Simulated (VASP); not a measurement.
# CdH3 (P-62m) in VASP: single point with PBE

Aim: the single point of CdH3 with PBE.

Everything below comes from runs of VASP 6.6.1. Logs are shortened: lines on timing, memory, paths and dates and some standing lists are left out, and cuts for length are marked.

## (1) The cell of the first run

It takes space group P-62m (No. 189, hexagonal). The conventional cell has a = 3.475 Å, b = 3.475 Å, c = 4.617 Å, α = 90.00°, β = 90.00°, γ = 120.00°. Cd (site symmetry -62m) has 12 H at 2.72 to 3.07 Å and 6 Cd at 3.47 Å within 3.6 Å. Within 2.4 Å of H (site symmetry m2m) lie 4 H at 1.81 Å.

The cell was generated, and may not be a known phase.

## (2) Single point, PBE

INCAR

```
ALGO     = Normal         # electronic algorithm
EDIFF    = 1E-6           # SCF threshold, eV
ENCUT    = 520            # plane-wave cutoff, eV
GGA      = PE             # functional
ISIF     = 2              # what is computed and relaxed
ISMEAR   = 0              # smearing method
LASPH    = True           # aspherical terms in the spheres
LCHARG   = True           # write CHGCAR
LELF     = True           # ELF
LREAL    = False          # projectors in reciprocal space
LVHAR    = True         
LWAVE    = False          # write WAVECAR
NBANDS   = 16             # bands
NELM     = 100            # most SCF steps
PREC     = Accurate       # precision mode
SIGMA    = 0.1            # smearing width, eV
```

KPOINTS

```
k-points
0
Gamma
  6 6 4
```

POSCAR

```
CdH3
1.0
    3.4748235800      0.0000000000      0.0000000000
   -1.7374117900      3.0092854900      0.0000000000
    0.0000000000      0.0000000000      4.6165597400
Cd H
1 3
Direct
    0.0000000000      0.0000000000      0.0000000000
    0.4163953900      0.0000000000      0.5000000000
    0.0000000000      0.4163953900      0.5000000000
    0.5836046100      0.5836046100      0.5000000000
```

Potentials or basis: VASP PAW PBE potentials, release 64 (Cd, H).

Run with:

```bash
$ cat potpaw_PBE.64/Cd/POTCAR potpaw_PBE.64/H/POTCAR > POTCAR
$ mpirun -np 1 vasp_std > vasp.out
```

OUTCAR:

```text
EDIFF = 1E-6
   ENCUT = 520
   GGA = PE
   ISIF = 2
   ISMEAR = 0
   LASPH = True
   LREAL = False
   NELM = 100
   PREC = Accurate

 ion  position               nearest neighbor table
   1  0.000  0.000  0.000-
   2  0.416  0.000  0.500-
   3  0.000  0.416  0.500-
   4  0.584  0.584  0.500-

  LATTYP: Found a hexagonal cell.
 ALAT       =     3.4748235800
 C/A-ratio  =     1.3285738495

  Lattice vectors:

 A1 = (   3.4748235800,   0.0000000000,   0.0000000000)
 A2 = (  -1.7374117900,   3.0092854900,   0.0000000000)
 A3 = (   0.0000000000,   0.0000000000,   4.6165597400)

Analysis of symmetry for initial positions (statically):
=====================================================================
 Subroutine PRICEL returns:
 Original cell was already a primitive cell.

 Routine SETGRP: Setting up the symmetry group for a
 hexagonal supercell.

 Subroutine GETGRP returns: Found 12 space group operations
 (whereof 12 operations were pure point group operations)
 out of a pool of 24 trial point group operations.

The static configuration has the point symmetry D_3h.

Analysis of symmetry for dynamics (positions and initial velocities):
=====================================================================
 Subroutine PRICEL returns:
 Original cell was already a primitive cell.

 Routine SETGRP: Setting up the symmetry group for a
 hexagonal supercell.

 Subroutine GETGRP returns: Found 12 space group operations
 (whereof 12 operations were pure point group operations)
 out of a pool of 24 trial point group operations.

The dynamic configuration has the point symmetry D_3h.

 Subroutine INISYM returns: Found 12 space group operations
 (whereof 12 operations are pure point group operations),
 and found     1 'primitive' translations

----------------------------------------------------------------------------------------

                                     Primitive cell

  volume of cell :      48.2741

  direct lattice vectors                    reciprocal lattice vectors
     3.474823580  0.000000000  0.000000000     0.287784395  0.166152398  0.000000000
    -1.737411790  3.009285490  0.000000000     0.000000000  0.332304796  0.000000000
     0.000000000  0.000000000  4.616559740     0.000000000  0.000000000  0.216611515

  length of vectors
     3.474823580  3.474823577  4.616559740     0.332304795  0.332304796  0.216611515

  position of ions in fractional coordinates (direct lattice)
     0.000000000  0.000000000  0.000000000
     0.416395390  0.000000000  0.500000000
     0.000000000  0.416395390  0.500000000
     0.583604610  0.583604610  0.500000000

  ion indices of the primitive-cell ions
   primitive index   ion index
                 1           1
                 2           2
                 3           3
                 4           4

----------------------------------------------------------------------------------------

 KPOINTS: k-points

Automatic generation of k-mesh.
 Grid dimensions read from file:
 generate k-points for:    6    6    4

 Generating k-lattice:

  Cartesian coordinates                     Fractional coordinates (reciprocal lattice)
     0.047964066  0.027692066  0.000000000     0.166666667  0.000000000  0.000000000
     0.000000000  0.055384133  0.000000000     0.000000000  0.166666667  0.000000000
     0.000000000  0.000000000  0.054152879     0.000000000  0.000000000  0.250000000

  Length of vectors
     0.055384133  0.055384133  0.054152879

  Shift w.r.t. Gamma in fractional coordinates (k-lattice)
     0.000000000  0.000000000  0.000000000

 Subroutine IBZKPT returns following result:
 ===========================================

 Found     21 irreducible k-points:

 Following reciprocal coordinates:
            Coordinates               Weight
  0.000000  0.000000  0.000000      1.000000
  0.166667 -0.000000  0.000000      6.000000
  0.333333 -0.000000  0.000000      6.000000
  0.500000  0.000000  0.000000      3.000000
  0.166667  0.166667  0.000000      6.000000
  0.333333  0.166667  0.000000     12.000000
[... 13 lines left out ...]
  0.333333  0.166667  0.500000     12.000000
  0.333333  0.333333  0.500000      2.000000
   k-points           NKPTS =     21   k-points in BZ     NKDIM =     21   number of bands    NBANDS=     16
   number of dos      NEDOS =    301   number of ions     NIONS =      4
   total plane-waves  NPLWV =  28224
   dimension x,y,z NGX =    28 NGY =   28 NGZ =   36
   dimension x,y,z NGXF=    56 NGYF=   56 NGZF=   72
   ions per type =               1   3
   NGX,Y,Z   is equivalent  to a cutoff of  13.40, 13.40, 12.96 a.u.
   NGXF,Y,Z  is equivalent  to a cutoff of  26.79, 26.79, 25.93 a.u.
 SYSTEM =  unknown system
   PREC   = accura    normal or accurate (medium, high low for compatibility)
   ISTART =      0    job   : 0-new  1-cont  2-samecut
   ICHARG =      2    charge: 1-file 2-atom 10-const
   ISPIN  =      1    spin polarized calculation?
   LNONCOLLINEAR =      F non collinear calculations
   LSORBIT =      F    spin-orbit coupling
   LASPH  =      T    aspherical Exc in radial PAW
   ENCUT  =  520.0 eV  38.22 Ry    6.18 a.u.   6.46  6.46  8.58*2*pi/ulx,y,z
   NELM   =    100;   NELMIN=  2; NELMDL= -5     # of ELM steps
   EDIFF  = 0.1E-05   stopping-criterion for ELM
   LREAL  =      F    real-space projection
   EDIFFG = 0.1E-04   stopping-criterion for IOM
   NSW    =      0    number of steps for IOM
   IBRION =     -1    ionic relax: 0-MD 1-quasi-New 2-CG
   NFREE  =      0    steps in history (QN), initial steepest desc. (CG)
   ISIF   =      2    stress and relaxation
   ISYM   =      2    0-nonsym 1-usesym 2-fastsym
   POTIM  = 0.5000    time-step for ionic-motion
   TEBEG  =    0.0;   TEEND  =   0.0 temperature during run
   PSTRESS=    0.0 pullay stress
   NELECT =      15.0000    total number of electrons
   NUPDOWN=      -1.0000    fix difference up-down
   EMIN   =  10.00;   EMAX   =-10.00  energy-range for DOS
   EFERMI =   0.00;   METHOD = LEGACY
   ISMEAR =     0;   SIGMA  =   0.10  broadening in eV -4-tet -1-fermi 0-gaus
   EFERMI_NEDOS =   21; number of points for ismear=-14 and -15
   IALGO  =     38    algorithm
   IMIX   =      4    mixing-type and parameters
     AMIX     =   0.40;   BMIX     =  1.00
     AMIX_MAG =   1.60;   BMIX_MAG =  1.00
  volume/ion in A,a.u.               =      12.07        81.44
  Fermi-wavevector in a.u.,A,eV,Ry     =   1.108835  2.095395 16.728577  1.229516
  Thomas-Fermi vector in A             =   2.245367
   LORBIT       =      0    0 simple, 1 ext, 2 COOP (PROOUT), +10 PAW based schemes
   GGA     = PE    functional components
   LHFCALC =     F    Hartree Fock is set to
   AEXX    =    0.0000 exact exchange contribution
   IVDW    =     0    specifies the selected vdW correction
   LEPSILON=     F    determine dielectric tensor
   LRPA    =     F    only Hartree local field effects (RPA)
 non-spin polarized calculation
 Gauss-broadening in eV      SIGMA  =   0.10
  energy-cutoff  :      520.00
  volume of cell :       48.27
 maximum number of plane-waves:      1326
 NGX is ok and might be reduce to    28

 number of electron      14.9999995 magnetization

 Free energy of the ion-electron system (eV)
  ---------------------------------------------------
  ext. energy  EPLUGINS =         0.00000000
  ---------------------------------------------------
  free energy    TOTEN  =        -6.54777377 eV

  energy without entropy =       -6.54089484  energy(sigma->0) =       -6.54433431

 E-fermi :  -0.2588     XC(G=0):  -9.0496

 val. band max:       -0.2986545972   @ k =   0.3333   0.1667   0.0000
 cond. band min:       0.1094327280   @ k =   0.1667   0.1667   0.0000
 fundamental gap:      0.4080873252
 Fermi energy:        -0.2587910628

 k-point     1 :       0.0000    0.0000    0.0000
  band No.  band energies     occupation
      1      -8.6088      2.00000
      2      -8.2067      2.00000
      3      -8.2067      2.00000
      4      -8.0983      2.00000
      5      -7.9408      2.00000
      6      -7.9408      2.00000
[... 8 lines left out ...]
     15      15.7402      0.00000
     16      15.7402      0.00000

 k-point     2 :       0.1667   -0.0000    0.0000
  band No.  band energies     occupation
      1      -8.4207      2.00000
      2      -8.2527      2.00000
      3      -8.1148      2.00000
      4      -8.0094      2.00000
      5      -7.9544      2.00000
      6      -7.7437      2.00000
[... 8 lines left out ...]
     15      13.9893      0.00000
     16      15.2053      0.00000

 k-point     3 :       0.3333   -0.0000    0.0000
  band No.  band energies     occupation
      1      -8.3706      2.00000
      2      -8.1501      2.00000
      3      -8.1385      2.00000
      4      -7.9816      2.00000
      5      -7.9234      2.00000
      6      -6.4880      2.00000
[... 8 lines left out ...]
     15      14.7329      0.00000
     16      14.7549      0.00000

 k-point     4 :       0.5000    0.0000    0.0000
  band No.  band energies     occupation
      1      -8.4224      2.00000
      2      -8.1995      2.00000
      3      -8.0444      2.00000
      4      -7.9952      2.00000
      5      -7.8235      2.00000
      6      -4.8494      2.00000
[... 8 lines left out ...]
     15      14.2251      0.00000
     16      14.7315      0.00000
[... 267 lines left out ...]
 k-point    19 :       0.1667    0.1667    0.5000
  band No.  band energies     occupation
      1      -8.2701      2.00000
      2      -8.2519      2.00000
      3      -8.1466      2.00000
      4      -8.0154      2.00000
      5      -7.9464      2.00000
      6      -6.1590      2.00000
[... 8 lines left out ...]
     15      12.7134      0.00000
     16      14.4047      0.00000

 k-point    20 :       0.3333    0.1667    0.5000
  band No.  band energies     occupation
      1      -8.3179      2.00000
      2      -8.2925      2.00000
      3      -8.0759      2.00000
      4      -7.9914      2.00000
      5      -7.8829      2.00000
      6      -4.5246      2.00000
[... 8 lines left out ...]
     15      13.9627      0.00000
     16      14.4577      0.00000

 k-point    21 :       0.3333    0.3333    0.5000
  band No.  band energies     occupation
      1      -8.2147      2.00000
      2      -8.2147      2.00000
      3      -8.0846      2.00000
      4      -8.0846      2.00000
      5      -7.9522      2.00000
      6      -2.9303      2.00000
[... 8 lines left out ...]
     15      15.4650      0.00000
     16      15.4650      0.00000

------------------------ aborting loop because EDIFF is reached ----------------------------------------

  FORCE on cell =-STRESS in cart. coord.  units (eV):
  Direction    XX          YY          ZZ          XY          YZ          ZX
  --------------------------------------------------------------------------------------
  -------------------------------------------------------------------------------------
  Total       -3.9170534     -3.9170534     -0.9826468      0.0000000      0.0000000      0.0000000
  in kB     -130.0036268   -130.0036265    -32.6132007      0.0000000      0.0000000      0.0000000
  external PRESSURE =     -97.5401514 kB  Pullay stress =       0.0000000 kB

 VOLUME and BASIS-vectors are now :
 -----------------------------------------------------------------------------
  energy-cutoff  :      520.00
  volume of cell :       48.27
      direct lattice vectors                 reciprocal lattice vectors
     3.474823580  0.000000000  0.000000000     0.287784395  0.166152398  0.000000000
    -1.737411790  3.009285490  0.000000000     0.000000000  0.332304796  0.000000000
     0.000000000  0.000000000  4.616559740     0.000000000  0.000000000  0.216611515

 POSITION                                       TOTAL-FORCE (eV/Angst)
 -----------------------------------------------------------------------------------
      0.00000      0.00000      0.00000         0.000000     -0.000000      0.000000
      1.44690      0.00000      2.30828         0.538022     -0.000000      0.000000
     -0.72345      1.25305      2.30828        -0.269011      0.465941      0.000000
      1.01396      1.75623      2.30828        -0.269011     -0.465941     -0.000000
 -----------------------------------------------------------------------------------
    total drift:                               -0.000000     -0.000000      0.000000

  FREE ENERGIE OF THE ION-ELECTRON SYSTEM (eV)
  ---------------------------------------------------
  free  energy   TOTEN  =        -6.5477737704 eV

  energy  without entropy=       -6.5408948404  energy(sigma->0) =       -6.54433431
```

Run time: 13 s. Hardware: 1 thread of Intel Xeon 8481C, shared host; peak memory 0.17 GiB.

What came out:

```yaml
Free_energy: -6.5478 eV
Pressure: -9.8 GPa
Largest_force: 0.538 eV/Å
Band_gap_on_the_k_mesh: zero (an odd number of electrons rules out a gap without spin polarisation)
```

Forces in eV/Å, atoms in the order of the input:
```
Cd   0.000  0.000  0.000
H    0.538  0.000  0.000
H   -0.269  0.466  0.000
H   -0.269 -0.466  0.000
```

Stress tensor (GPa, compression positive):
```
-13.00   0.00   0.00
  0.00 -13.00   0.00
  0.00   0.00  -3.26
```

Levels at points of the mesh, in eV from the Fermi level:
```tsv
k point	band 3	band 4	band 5	band 6	band 7	band 8	band 9	band 10	band 11	band 12
(0.00, 0.00, 0.00)	-7.95	-7.84	-7.68	-7.68	-1.37	1.81	3.65	3.65	10.61	10.61
(0.50, 0.00, 0.00)	-7.79	-7.74	-7.56	-4.59	-3.41	1.59	2.53	2.80	5.52	7.87
(0.00, 0.00, 0.50)	-7.94	-7.70	-7.70	-7.41	-4.31	3.71	3.71	7.16	11.77	11.85
(0.50, 0.00, 0.50)	-7.76	-7.66	-7.56	-3.79	-2.94	-0.06	0.47	2.23	7.31	8.02
```

Caveat: the stress differs along the axes, from -13 to -3 GPa; an odd number of electrons without spin polarisation forces a metal; a magnetic or distorted state may lie lower.

The gap in the log of VASP goes by the Fermi energy; the results here count the filled bands.